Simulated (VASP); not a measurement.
# Mg4HO8 (a cell with a defect) in VASP: a series of runs

Mg4HO8 (a cell with a defect) is run at these levels: PBE; tasks: single point.

All numbers are computed with VASP 6.6.1; they aren't measurements. Logs are shortened: lines on timing, memory, paths and dates and some standing lists are left out, and cuts for length are marked.

### Step 1. The cell of the first run

The cell holds a defect, 13 atoms: a = 5.086 Å, b = 5.086 Å, c = 5.086 Å, α = 78.16°, β = 78.16°, γ = 78.16°.

### Step 2. Single point, PBE

Contents of INCAR:

```
PREC = Accurate
ENCUT = 520
EDIFF = 1E-6
ISMEAR = 0
SIGMA = 0.05
LREAL = False
LASPH = True
NELM = 120
ALGO = Normal
ISIF = 2
LWAVE = False
LCHARG = False
GGA = PE
NBANDS = 40
NELECT = 56.0
GGA_COMPAT = False
```

Contents of KPOINTS:

```
Automatic mesh
0
Gamma
  6 6 6
```

Contents of POSCAR:

```
Mg4HO8
1.0
   -3.2061686422     -1.8510823286      3.4867686335
    3.2061686422     -1.8510823286      3.4867686335
    0.0000000000      3.7021646573      3.4867686335
Mg O H
4 8 1
Direct
    0.5000000000      0.5000000000      0.0000000000
    0.0000000000      0.0000000000      0.0000000000
    0.0000000000      0.5000000000      0.5000000000
    0.5000000000      0.0000000000      0.5000000000
    0.4288833844      0.4288833844      0.4288833844
    0.9288833844      0.9288833844      0.4288833844
    0.9288833844      0.4288833844      0.9288833844
    0.4288833844      0.9288833844      0.9288833844
    0.5711166156      0.5711166156      0.5711166156
    0.0711166156      0.0711166156      0.5711166156
    0.0711166156      0.5711166156      0.0711166156
    0.5711166156      0.0711166156      0.0711166156
    0.5416760780      0.5416760780      0.4166760780
```

Potentials or basis: VASP PAW PBE potentials, release 64 (Mg, O, H).

Started as:

```sh
$ cat potpaw_PBE.64/Mg/POTCAR potpaw_PBE.64/O/POTCAR potpaw_PBE.64/H/POTCAR > POTCAR
$ mpirun -np 1 vasp_std > vasp.out
```

OUTCAR:

```text
PREC = Accurate
   ENCUT = 520
   EDIFF = 1E-6
   ISMEAR = 0
   LREAL = False
   LASPH = True
   NELM = 120
   ISIF = 2
   GGA = PE
   NELECT = 56.0

 ion  position               nearest neighbor table
   1  0.500  0.500  0.000-   7 2.10   8 2.10  11 2.10  12 2.10   5 2.10   9 2.10  13 2.23   3 3.21
                             4 3.21   4 3.21   3 3.21   2 3.21   2 3.21
   2  0.000  0.000  0.000-   7 2.10   8 2.10  11 2.10  12 2.10   6 2.10  10 2.10   3 3.21   4 3.21
                             3 3.21   4 3.21   1 3.21   1 3.21
   3  0.000  0.500  0.500-   5 2.10   6 2.10   9 2.10  10 2.10   7 2.10  11 2.10   1 3.21   2 3.21
                             2 3.21   1 3.21   4 3.21   4 3.21
   4  0.500  0.000  0.500-   5 2.10   6 2.10   9 2.10  10 2.10   8 2.10  12 2.10   1 3.21   2 3.21
                             1 3.21   2 3.21   3 3.21   3 3.21
   5  0.429  0.429  0.429-  13 0.88   9 1.49   3 2.10   4 2.10   1 2.10
   6  0.929  0.929  0.429-  10 1.49   4 2.10   3 2.10   2 2.10
   7  0.929  0.429  0.929-  11 1.49   2 2.10   1 2.10   3 2.10
   8  0.429  0.929  0.929-  12 1.49   2 2.10   1 2.10   4 2.10
   9  0.571  0.571  0.571-  13 0.88   5 1.49   3 2.10   4 2.10   1 2.10
  10  0.071  0.071  0.571-   6 1.49   4 2.10   3 2.10   2 2.10
  11  0.071  0.571  0.071-   7 1.49   2 2.10   1 2.10   3 2.10
  12  0.571  0.071  0.071-   8 1.49   2 2.10   1 2.10   4 2.10
  13  0.542  0.542  0.417-   9 0.88   5 0.88   1 2.23

  LATTYP: Found a trigonal (rhomboedric) cell.
 ALAT       =     5.0856247063
 COS(alpha) =     0.2050970594

  Lattice vectors:

 A1 = (  -3.2061686422,  -1.8510823286,   3.4867686335)
 A2 = (   3.2061686422,  -1.8510823286,   3.4867686335)
 A3 = (   0.0000000000,   3.7021646573,   3.4867686335)

Analysis of symmetry for initial positions (statically):
=====================================================================
 Subroutine PRICEL returns:
 Original cell was already a primitive cell.

 Routine SETGRP: Setting up the symmetry group for a
 trigonal (rhombohedral) supercell.

 Subroutine GETGRP returns: Found  2 space group operations
 (whereof  2 operations were pure point group operations)
 out of a pool of 12 trial point group operations.

The static configuration has the point symmetry C_1h.

Analysis of symmetry for dynamics (positions and initial velocities):
=====================================================================
 Subroutine PRICEL returns:
 Original cell was already a primitive cell.

 Routine SETGRP: Setting up the symmetry group for a
 trigonal (rhombohedral) supercell.

 Subroutine GETGRP returns: Found  2 space group operations
 (whereof  2 operations were pure point group operations)
 out of a pool of 12 trial point group operations.

The dynamic configuration has the point symmetry C_1h.

 Subroutine INISYM returns: Found  2 space group operations
 (whereof  2 operations are pure point group operations),
 and found     1 'primitive' translations

----------------------------------------------------------------------------------------

                                     Primitive cell

  volume of cell :     124.1614

  direct lattice vectors                    reciprocal lattice vectors
    -3.206168642 -1.851082329  3.486768634    -0.155949376 -0.090037414  0.095599499
     3.206168642 -1.851082329  3.486768634     0.155949376 -0.090037414  0.095599499
     0.000000000  3.702164657  3.486768634     0.000000000  0.180074829  0.095599499

  length of vectors
     5.085624706  5.085624706  5.085624706     0.203877924  0.203877924  0.203877924

  position of ions in fractional coordinates (direct lattice)
     0.500000000  0.500000000  0.000000000
     0.000000000  0.000000000  0.000000000
     1.000000000  0.500000000  0.500000000
     0.500000000  1.000000000  0.500000000
     0.428883384  0.428883384  0.428883384
     0.928883384  0.928883384  0.428883384
     0.928883384  0.428883384  0.928883384
     0.428883384  0.928883384  0.928883384
     0.571116616  0.571116616  0.571116616
     0.071116616  0.071116616  0.571116616
     0.071116616  0.571116616  0.071116616
     0.571116616  0.071116616  0.071116616
     0.541676078  0.541676078  0.416676078

  ion indices of the primitive-cell ions
   primitive index   ion index
                 1           1
                 2           2
                 3           3
                 4           4
                 5           5
                 6           6
                 7           7
                 8           8
                 9           9
                10          10
                11          11
                12          12
                13          13

----------------------------------------------------------------------------------------

 KPOINTS: Automatic mesh

Automatic generation of k-mesh.
 Grid dimensions read from file:
 generate k-points for:    6    6    6

 Generating k-lattice:

  Cartesian coordinates                     Fractional coordinates (reciprocal lattice)
    -0.025991563 -0.015006236  0.015933250     0.166666667 -0.000000000  0.000000000
     0.025991563 -0.015006236  0.015933250    -0.000000000  0.166666667  0.000000000
     0.000000000  0.030012471  0.015933250    -0.000000000 -0.000000000  0.166666667

  Length of vectors
     0.033979654  0.033979654  0.033979654

  Shift w.r.t. Gamma in fractional coordinates (k-lattice)
     0.000000000  0.000000000  0.000000000

 Subroutine IBZKPT returns following result:
 ===========================================

 Found     68 irreducible k-points:

 Following reciprocal coordinates:
            Coordinates               Weight
  0.000000  0.000000  0.000000      1.000000
  0.166667  0.000000  0.000000      4.000000
  0.000000  0.000000  0.166667      2.000000
  0.333333  0.000000  0.000000      4.000000
  0.000000  0.000000  0.333333      2.000000
  0.500000  0.000000  0.000000      2.000000
[... 16 lines left out ...]
  0.500000  0.333333  0.000000      4.000000
  0.500000  0.000000 -0.333333      4.000000
 [... further k-points ...]
   k-points           NKPTS =     68   k-points in BZ     NKDIM =     68   number of bands    NBANDS=     40
   number of dos      NEDOS =    301   number of ions     NIONS =     13
   total plane-waves  NPLWV =  64000
   dimension x,y,z NGX =    40 NGY =   40 NGZ =   40
   dimension x,y,z NGXF=    80 NGYF=   80 NGZF=   80
   ions per type =               4   8   1
   NGX,Y,Z   is equivalent  to a cutoff of  13.08, 13.08, 13.08 a.u.
   NGXF,Y,Z  is equivalent  to a cutoff of  26.15, 26.15, 26.15 a.u.
 SYSTEM =  unknown system
   PREC   = accura    normal or accurate (medium, high low for compatibility)
   ISTART =      0    job   : 0-new  1-cont  2-samecut
   ICHARG =      2    charge: 1-file 2-atom 10-const
   ISPIN  =      1    spin polarized calculation?
   LNONCOLLINEAR =      F non collinear calculations
   LSORBIT =      F    spin-orbit coupling
   LASPH  =      T    aspherical Exc in radial PAW
   ENCUT  =  520.0 eV  38.22 Ry    6.18 a.u.   9.46  9.46  9.46*2*pi/ulx,y,z
   NELM   =    120;   NELMIN=  2; NELMDL= -5     # of ELM steps
   EDIFF  = 0.1E-05   stopping-criterion for ELM
   LREAL  =      F    real-space projection
   EDIFFG = 0.1E-04   stopping-criterion for IOM
   NSW    =      0    number of steps for IOM
   IBRION =     -1    ionic relax: 0-MD 1-quasi-New 2-CG
   NFREE  =      0    steps in history (QN), initial steepest desc. (CG)
   ISIF   =      2    stress and relaxation
   ISYM   =      2    0-nonsym 1-usesym 2-fastsym
   POTIM  = 0.5000    time-step for ionic-motion
   TEBEG  =    0.0;   TEEND  =   0.0 temperature during run
   PSTRESS=    0.0 pullay stress
   NELECT =      56.0000    total number of electrons
   NUPDOWN=      -1.0000    fix difference up-down
   EMIN   =  10.00;   EMAX   =-10.00  energy-range for DOS
   EFERMI =   0.00;   METHOD = LEGACY
   ISMEAR =     0;   SIGMA  =   0.05  broadening in eV -4-tet -1-fermi 0-gaus
   EFERMI_NEDOS =   21; number of points for ismear=-14 and -15
   IALGO  =     38    algorithm
   IMIX   =      4    mixing-type and parameters
     AMIX     =   0.40;   BMIX     =  1.00
     AMIX_MAG =   1.60;   BMIX_MAG =  1.00
  volume/ion in A,a.u.               =       9.55        64.45
  Fermi-wavevector in a.u.,A,eV,Ry     =   1.255477  2.372507 21.445801  1.576222
  Thomas-Fermi vector in A             =   2.389232
   LORBIT       =      0    0 simple, 1 ext, 2 COOP (PROOUT), +10 PAW based schemes
   GGA     = PE    functional components
   LHFCALC =     F    Hartree Fock is set to
   AEXX    =    0.0000 exact exchange contribution
   IVDW    =     0    specifies the selected vdW correction
   LEPSILON=     F    determine dielectric tensor
   LRPA    =     F    only Hartree local field effects (RPA)
 non-spin polarized calculation
 Gauss-broadening in eV      SIGMA  =   0.05
  energy-cutoff  :      520.00
  volume of cell :      124.16
 maximum number of plane-waves:      3358
 NGX is ok and might be reduce to    40
   NGX = 19   NGY = 19   NGZ = 19

 number of electron      56.0000017 magnetization

 Free energy of the ion-electron system (eV)
  ---------------------------------------------------
  ext. energy  EPLUGINS =         0.00000000
  ---------------------------------------------------
  free energy    TOTEN  =       -66.72257143 eV

  energy without entropy =      -66.72257143  energy(sigma->0) =      -66.72257143

 E-fermi :   3.2473     XC(G=0): -10.1266

 val. band max:        2.9975735521   @ k =   0.0000   0.0000   0.0000
 cond. band min:       3.5314700957   @ k =   0.5000   0.5000   0.5000
 fundamental gap:      0.5338965436
 Fermi energy:         3.2473473210

 k-point     1 :       0.0000    0.0000    0.0000
  band No.  band energies     occupation
      1     -24.5958      2.00000
      2     -18.0130      2.00000
      3     -17.5724      2.00000
      4     -17.5407      2.00000
      5     -14.4998      2.00000
      6     -12.1311      2.00000
[... 1021 lines left out ...]
     39      13.4564      0.00000
     40      13.8019      0.00000

 [... further k-points ...]

------------------------ aborting loop because EDIFF is reached ----------------------------------------

  FORCE on cell =-STRESS in cart. coord.  units (eV):
  Direction    XX          YY          ZZ          XY          YZ          ZX
  --------------------------------------------------------------------------------------
  -------------------------------------------------------------------------------------
  Total       -5.9222939      1.6046324     19.6303552      0.0000000      0.6174625      0.0000000
  in kB      -76.4212371     20.7061643    253.3099584      0.0000000      7.9677319      0.0000000
  external PRESSURE =      65.8649619 kB  Pullay stress =       0.0000000 kB

 VOLUME and BASIS-vectors are now :
 -----------------------------------------------------------------------------
  energy-cutoff  :      520.00
  volume of cell :      124.16
      direct lattice vectors                 reciprocal lattice vectors
    -3.206168642 -1.851082329  3.486768634    -0.155949376 -0.090037414  0.095599499
     3.206168642 -1.851082329  3.486768634     0.155949376 -0.090037414  0.095599499
     0.000000000  3.702164657  3.486768634     0.000000000  0.180074829  0.095599499

 POSITION                                       TOTAL-FORCE (eV/Angst)
 -----------------------------------------------------------------------------------
      0.00000     -1.85108      3.48677         0.000000     -0.490123     -0.586401
      0.00000      0.00000      0.00000         0.000000     -0.067753      0.002099
      1.60308      0.92554      3.48677        -0.297880      0.045394      0.258102
     -1.60308      0.92554      3.48677         0.297880      0.045394      0.258102
      0.00000      0.00000      4.48625         0.000000      8.790069    -17.281077
      0.00000     -1.85108      7.97302         0.000000      0.056716     -0.087167
     -1.60308      0.92554      7.97302         0.063754      0.070394      0.026691
      1.60308      0.92554      7.97302        -0.063754      0.070394      0.026691
      0.00000      0.00000      5.97405         0.000000      8.624374     17.308954
      0.00000      1.85108      2.48729         0.000000      0.011121     -0.062392
      1.60308     -0.92554      2.48729        -0.001660      0.093756      0.049431
     -1.60308     -0.92554      2.48729         0.001660      0.093756      0.049431
      0.00000     -0.46277      5.23025         0.000000    -17.343491      0.037536
 -----------------------------------------------------------------------------------
    total drift:                                0.000000     -0.000188      0.000011

  FREE ENERGIE OF THE ION-ELECTRON SYSTEM (eV)
  ---------------------------------------------------
  free  energy   TOTEN  =       -66.7225714259 eV

  energy  without entropy=      -66.7225714259  energy(sigma->0) =      -66.72257143
```

Wall time 8.8 min (1 thread of Oxide Virtual Turin-like, shared host); peak memory 0.37 GiB.

Results:

```yaml
Free_energy: -66.7226 eV
Largest_force: 19.388 eV/Å
```

Forces on the atoms (eV/Å):
```
Mg    0.000  -0.490  -0.586
Mg    0.000  -0.068   0.002
Mg   -0.298   0.045   0.258
Mg    0.298   0.045   0.258
O     0.000   8.790 -17.281
O     0.000   0.057  -0.087
O     0.064   0.070   0.027
O    -0.064   0.070   0.027
O     0.000   8.624  17.309
O     0.000   0.011  -0.062
O    -0.002   0.094   0.049
O     0.002   0.094   0.049
H     0.000 -17.343   0.038
```

Caveat: the cell carries a net charge on a neutralising background, which shifts energy and pressure; the cell is charged against a uniform background, so pressure and absolute levels hang on convention.

### Step 3. Single point, PBE

INCAR: that of step 2 with these lines changed.

```diff
@@ -11,6 +11,8 @@
 LWAVE = False
-LCHARG = False
+LCHARG = True
 GGA = PE
+LELF = True
+LVHAR = True
+NELECT = 56.0
 NBANDS = 40
-NELECT = 56.0
 GGA_COMPAT = False
```

Contents of KPOINTS:

```
regular mesh
0
Gamma
  6 6 6
```

POSCAR: that of step 2 with these lines changed.

```diff
@@ -20,2 +20,2 @@
     0.5711166156      0.0711166156      0.0711166156
-    0.5416760780      0.5416760780      0.4166760780
+    0.6250094114      0.6250094114      0.2500094114
```

Potentials or basis: VASP PAW PBE potentials, release 64 (Mg, O, H).

Started as:

```sh
$ cat potpaw_PBE.64/Mg/POTCAR potpaw_PBE.64/O/POTCAR potpaw_PBE.64/H/POTCAR > POTCAR
$ mpirun -np 1 vasp_std > vasp.out
```

OUTCAR:

```text
PREC = Accurate
   ENCUT = 520
   EDIFF = 1E-6
   ISMEAR = 0
   LREAL = False
   LASPH = True
   NELM = 120
   ISIF = 2
   GGA = PE
   NELECT = 56.0

 ion  position               nearest neighbor table
   1  0.500  0.500  0.000-  13 1.80   8 2.10  11 2.10  12 2.10   7 2.10   9 2.10   5 2.10   3 3.21
                             4 3.21   4 3.21   3 3.21   2 3.21   2 3.21
   2  0.000  0.000  0.000-   7 2.10   8 2.10  11 2.10  12 2.10   6 2.10  10 2.10   3 3.21   4 3.21
                             3 3.21   4 3.21   1 3.21   1 3.21
[... 1274 lines left out ...]
  energy-cutoff  :      520.00
  volume of cell :      124.16
      direct lattice vectors                 reciprocal lattice vectors
    -3.206168642 -1.851082329  3.486768634    -0.155949376 -0.090037414  0.095599499
     3.206168642 -1.851082329  3.486768634     0.155949376 -0.090037414  0.095599499
     0.000000000  3.702164657  3.486768634     0.000000000  0.180074829  0.095599499

 POSITION                                       TOTAL-FORCE (eV/Angst)
 -----------------------------------------------------------------------------------
      0.00000     -1.85108      3.48677         0.000000     -0.520243     -2.268625
      0.00000      0.00000      0.00000         0.000000     -0.083214      0.034892
      1.60308      0.92554      3.48677        -0.205267      0.098304      0.238105
     -1.60308      0.92554      3.48677         0.205267      0.098304      0.238105
      0.00000      0.00000      4.48625         0.000000     -1.668217     -0.982985
      0.00000     -1.85108      7.97302         0.000000      0.003584     -0.044016
     -1.60308      0.92554      7.97302         0.353689      0.301144     -0.270291
      1.60308      0.92554      7.97302        -0.353689      0.301144     -0.270291
      0.00000      0.00000      5.97405         0.000000     -1.515282      1.177004
      0.00000      1.85108      2.48729         0.000000      0.011825      0.109988
      1.60308     -0.92554      2.48729         0.228371      0.205295      0.397220
     -1.60308     -0.92554      2.48729        -0.228371      0.205295      0.397220
      0.00000     -1.38831      5.23025         0.000000      2.562063      1.243674
 -----------------------------------------------------------------------------------
    total drift:                                0.000000     -0.000011     -0.000514

  FREE ENERGIE OF THE ION-ELECTRON SYSTEM (eV)
  ---------------------------------------------------
  free  energy   TOTEN  =       -68.9596143517 eV

  energy  without entropy=      -68.9596113169  energy(sigma->0) =      -68.95961283
```

OSZICAR:

```text
N       E                     dE             d eps       ncg     rms          rms(c)
DAV:   1     0.309503383310E+03    0.30950E+03   -0.29429E+04  5608   0.130E+03
DAV:   2    -0.515321046412E+02   -0.36104E+03   -0.34923E+03  6880   0.285E+02
DAV:   3    -0.737438782984E+02   -0.22212E+02   -0.22002E+02  6576   0.749E+01
DAV:   4    -0.739454501436E+02   -0.20157E+00   -0.20141E+00  6632   0.773E+00
DAV:   5    -0.739472335765E+02   -0.17834E-02   -0.17832E-02  6616   0.681E-01    0.165E+01
DAV:   6    -0.693841207506E+02    0.45631E+01   -0.10257E+01  6408   0.167E+01    0.719E+00
DAV:   7    -0.689730993366E+02    0.41102E+00   -0.13381E+00  6464   0.633E+00    0.330E+00
DAV:   8    -0.689576560338E+02    0.15443E-01   -0.25458E-01  6216   0.329E+00    0.682E-01
DAV:   9    -0.689570832024E+02    0.57283E-03   -0.48088E-02  6560   0.114E+00    0.298E-01
DAV:  10    -0.689591246366E+02   -0.20414E-02   -0.45758E-03  6328   0.400E-01    0.123E-01
DAV:  11    -0.689594611560E+02   -0.33652E-03   -0.66848E-04  6936   0.163E-01    0.457E-02
DAV:  12    -0.689595977722E+02   -0.13662E-03   -0.20221E-04  6640   0.843E-02    0.245E-02
DAV:  13    -0.689596107378E+02   -0.12966E-04   -0.33288E-05  6704   0.371E-02    0.111E-02
DAV:  14    -0.689596129710E+02   -0.22333E-05   -0.14748E-05  6576   0.209E-02    0.361E-03
DAV:  15    -0.689596143304E+02   -0.13593E-05   -0.19487E-06  5208   0.806E-03    0.241E-03
DAV:  16    -0.689596143517E+02   -0.21334E-07   -0.33394E-07  4000   0.374E-03
   1 F= -.68959614E+02 E0= -.68959613E+02  d E =-.303479E-05
```

stdout:

```text
POSCAR found type information on POSCAR MgO H
 POSCAR found :  3 types and      13 ions
 scaLAPACK will be used
 LDA part: xc-table for (Slater+PW92), standard interpolation
 POSCAR, INCAR and KPOINTS ok, starting setup
 FFT: planning ... GRIDC
 FFT: planning ... GRID_SOFT
 FFT: planning ... GRID
 WAVECAR not read
 entering main loop
 the old and the new charge density differ
 old charge density:    57.00000 new   56.00000
    0.165E+01
```

Run time: 8.2 min. Hardware: 1 thread of Oxide Virtual Turin-like, shared host; peak memory 0.38 GiB.

What came out:

```
Free energy   : -68.9596 eV
Largest force : 2.848 eV/Å
```

Forces in eV/Å, atoms in the order of the input:
```
Mg   0.000 -0.520 -2.269
Mg   0.000 -0.083  0.035
Mg  -0.205  0.098  0.238
Mg   0.205  0.098  0.238
O    0.000 -1.668 -0.983
O    0.000  0.004 -0.044
O    0.354  0.301 -0.270
O   -0.354  0.301 -0.270
O    0.000 -1.515  1.177
O    0.000  0.012  0.110
O    0.228  0.205  0.397
O   -0.228  0.205  0.397
H    0.000  2.562  1.244
```

Levels at points of the mesh, in eV from the Fermi level:
```tsv
k point	band 26	band 27	band 28	band 29	band 30	band 31
(0.00, 0.00, 0.00)	-0.42	-0.22	-0.11	0.16	2.48	3.51
(0.50, 0.00, 0.00)	-0.91	-0.47	-0.29	0.69	2.69	3.72
(0.00, 0.00, 0.50)	-0.66	-0.63	-0.51	0.91	2.69	3.63
(0.50, 0.50, 0.00)	-0.77	-0.72	-0.65	0.88	2.58	3.36
(0.50, 0.00, 0.50)	-1.04	-0.71	-0.47	0.67	2.55	3.57
(0.50, 0.50, 0.50)	-1.01	-0.14	-0.12	0.19	1.88	3.45
```

Caveat: the cell carries a net charge on a neutralising background, which shifts energy and pressure; the cell is charged against a uniform background, so pressure and absolute levels hang on convention.
